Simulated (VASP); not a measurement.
CuI:

```xyz
4
Lattice="2.0775 1.1994 6.8267 -2.0775 1.1994 6.8267 0.0000 -2.3989 6.8267" Properties=species:S:1:pos:R:3 pbc="T T T"
Cu    0.0000    0.0000    2.6481
Cu    0.0000    0.0000   17.8319
I     0.0000    0.0000    0.0000
I     0.0000    0.0000   10.2400
```

Base run:

* Program: VASP 6.6.1
* Functional: PBEsol
* Potentials or basis: VASP PAW PBE potentials, release 64 (Cu, I)
* Cutoff: 600 eV
* k mesh: 6 × 6 × 6
* Occupations: fermi-dirac, width 0.02 eV
* Spin: no spin polarisation

Its results: band gap on the k mesh zero (bands 18 and 19 overlap by 0.09 eV); pressure 3.6 GPa; largest force 0.945 eV/Å.

The run is repeated on the same cell with these changes: k mesh from 6 × 6 × 6 to 3 × 3 × 3. What comes out?

Band gap on the k mesh zero (filled and empty bands touch); pressure 4.5 GPa; largest force 0.899 eV/Å.

Caveats: some runs use coarse meshes; semilocal functionals underestimate gaps, and a narrow one can read as zero; the PAW data sets were made with another functional, which shifts forces and pressure a little; spin-orbit coupling is left out, which moves the levels of the heavy elements; the stress differs along the axes, from -3 to 7 GPa (at least some runs).

Of two timed runs behind this (PBEsol single point; inputs of 4 atoms), the shorter took 3.1 min of wall time and the longer 5 min, on one MPI rank of AMD EPYC 7R43 (Zen 3). Launch command: `mpirun -np 1 vasp_std > vasp.out`. The hosts were shared, so the times are rough.
